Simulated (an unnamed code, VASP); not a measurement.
## Mg2Si: VASP beside the unnamed code

The input INCAR:

```
ALGO = Normal
EDIFF = 1E-8
ENCUT = 520
GGA = PE
GGA_COMPAT = False
ISIF = 2
ISMEAR = -1
LASPH = True
LCHARG = False
LEFG = True
LREAL = False
LWAVE = False
NBANDS = 11
NELM = 120
PREC = Accurate
SIGMA = 0.05
```

The input KPOINTS:

```
k-points
0
Gamma
  9 9 9
```

Contents of POSCAR:

```
Mg2Si
1.0
    0.0000000000      3.1843143014      3.1843143014
    3.1843143014      0.0000000000      3.1843143014
    3.1843143014      3.1843143014      0.0000000000
Mg Si
2 1
Direct
    0.2500000000      0.2500000000      0.2500000000
    0.7500000000      0.7500000000      0.7500000000
    0.0000000000      0.0000000000      0.0000000000
```

Input for the unnamed code:

```yaml
crystal:
  lattice:
    - [0.0, 3.1843143014, 3.1843143014]
    - [3.1843143014, 0.0, 3.1843143014]
    - [3.1843143014, 3.1843143014, 0.0]
  atoms:
    - { symbol: Mg, position: [0.25, 0.25, 0.25] }
    - { symbol: Mg, position: [0.75, 0.75, 0.75] }
    - { symbol: Si, position: [0.0, 0.0, 0.0] }
kpoints:
  mp_grid: { grid: [9, 9, 9] }
scf:
  occupations: { method: fermi_dirac, width: 0.05 }
hamiltonian:
  xc: pbe
  pseudopotentials: { kind: all_electron, datasets: crystal }
output:
  forces: true
  stress: true
  eigenvalues: true
  efg: { contact_densities: true }
```

Change from the starting cell: volume scaled by 0.99, crystal datasets.

Alike in both runs: task electric field gradients; functional PBE; k mesh 9 × 9 × 9; occupations fermi-dirac, width 0.05 eV; no spin polarisation.

```csv
,VASP,unnamed code
version,VASP 6.6.1,unnamed code
potentials or method,"VASP PAW PBE potentials, release 64 (Mg, Si), cutoff 520 eV","all-electron PAW with datasets made for the crystal, scalar-relativistic"
```

VASP gave:

| Item | Value |
| --- | --- |
| pressure (GPa) | -0.2 |

Problem. Which values does the unnamed code return?

Solution. Pressure (GPa): -0.1.

The unnamed code ran all-electron here, and VASP with PAW potentials.

Run times:

- unnamed code: 1.9 s of wall time on 1 thread of an Intel Xeon 6975P-C (Granite Rapids), started by `dft run input.yaml --threads 1 --pin off --max-ram 4096MiB --backend cpu --events-out ev --progress --plain --runs-dir out`.

Each time is that of a single run on a shared host, so it is rough. A run may also have computed things that aren't shown. The unnamed code was a development build. These times show the scale of the cost.
